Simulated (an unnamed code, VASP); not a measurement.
# CrCuO2: VASP beside the unnamed code

File INCAR:

```
SYSTEM = CrCuO2
PREC = Accurate ; ENCUT = 600
EDIFF = 1E-6 ; ISMEAR = 0
SIGMA = 0.05 ; LREAL = .False.
LASPH = .True. ; NELM = 200
ALGO = Normal ; ISIF = 2
LWAVE = .False. ; LCHARG = .False.
MAGMOM = 4 0 0 1 0 0 0 0 0 0 0 0 ; LORBIT = 11
LSORBIT = .True. ; GGA_COMPAT = .False.
LORBMOM = .True. ; LMAXMIX = 4
GGA = PE ; NBANDS = 49
KPAR = 4
```

KPOINTS

```
regular mesh
0
Gamma
  10 10 10
  0 0 0
```

File POSCAR:

```
CrCuO2
1.0
    1.5063689681      0.8697025294      5.7029938412
   -1.5063689681      0.8697025294      5.7029938412
    0.0000000000     -1.7394050583      5.7029938413
Cr Cu O
1 1 2
Direct
    0.5000000000      0.5000000000      0.5000000000
    0.0000000000      0.0000000000      0.0000000000
    0.1084413019      0.1084413019      0.1084413019
    0.8915586981      0.8915586981      0.8915586981
```

Input for the unnamed code:

```yaml
crystal:
  lattice:
    - [1.5063689681, 0.8697025294, 5.7029938412]
    - [-1.5063689681, 0.8697025294, 5.7029938412]
    - [0.0, -1.7394050583, 5.7029938413]
  atoms:
    - { symbol: Cr, position: [0.5, 0.5, 0.5], spin: 4.0, spin_axis: [1.0, 0.0, 0.0] }
    - { symbol: Cu, position: [0.0, 0.0, 0.0], spin: 1.0, spin_axis: [1.0, 0.0, 0.0] }
    - { symbol: O, position: [0.1084413019, 0.1084413019, 0.1084413019] }
    - { symbol: O, position: [0.8915586981, 0.8915586981, 0.8915586981] }
basis:
  ecutwfc: 420
  ecutrho_ratio: 4
kpoints:
  mp_grid: { grid: [10, 10, 10] }
hamiltonian:
  xc: pbe
scf:
  occupations: { method: gaussian, width: 0.05 }
output:
  forces: true
  stress: true
  eigenvalues: true
  populations: true
  dos: { projected: true, de: 0.02 }
magnetization:
  noncollinear: true
  spin_orbit: true
```

Alike in both runs: task single point; functional PBE; k mesh 10 × 10 × 10; occupations gaussian, width 0.05 eV; non-collinear spin, spin-orbit coupling.

|  | VASP | unnamed code |
| --- | --- | --- |
| version | VASP 6.6.1 | unnamed code |
| potentials or method | VASP PAW PBE potentials, release 64 (Cr_pv, Cu, O) | plane waves, PAW |
| plane-wave cutoff (eV) | 600 | 420 |
| valence electrons in the cell | 35 | 45 |

```tsv
	VASP	unnamed code	unnamed code less VASP
pressure (GPa)	0.6	0.0	-0.52
traceless stress, the component that is largest in VASP (GPa)	0.59	0.03	-0.555
rms of the force components (eV/Å)	0.008	0.000	-0.0080
net moment per atom (μB)	0.75	0.75	0.000
```

Atom by atom the forces differ by 0.009 eV/Å (rms over components). VASP's potentials hold 35 valence electrons a cell and the unnamed code's 45, so a difference there can come from the potentials and not from the codes. The unnamed code's warnings: stress scf threshold loose.

How long it took:

|  | VASP | unnamed code |
| --- | --- | --- |
| wall time | not given | 75 s |
| run on | 4 cores (one MPI rank each) | 4 threads |
| processor | Intel Xeon 6975P-C (Granite Rapids) | Arm Neoverse V2 |
| launch command | `mpirun -np 4 vasp_ncl > vasp.out` | `dft run input.yaml --threads 4 --pin off --max-ram 7168MiB --backend cpu --events-out ev --progress --plain --runs-dir out` |

Each run was timed once on a host shared with other jobs, which can slow it. A time includes anything else that the run computed. The unnamed code was a development build. These times show the scale of the cost.
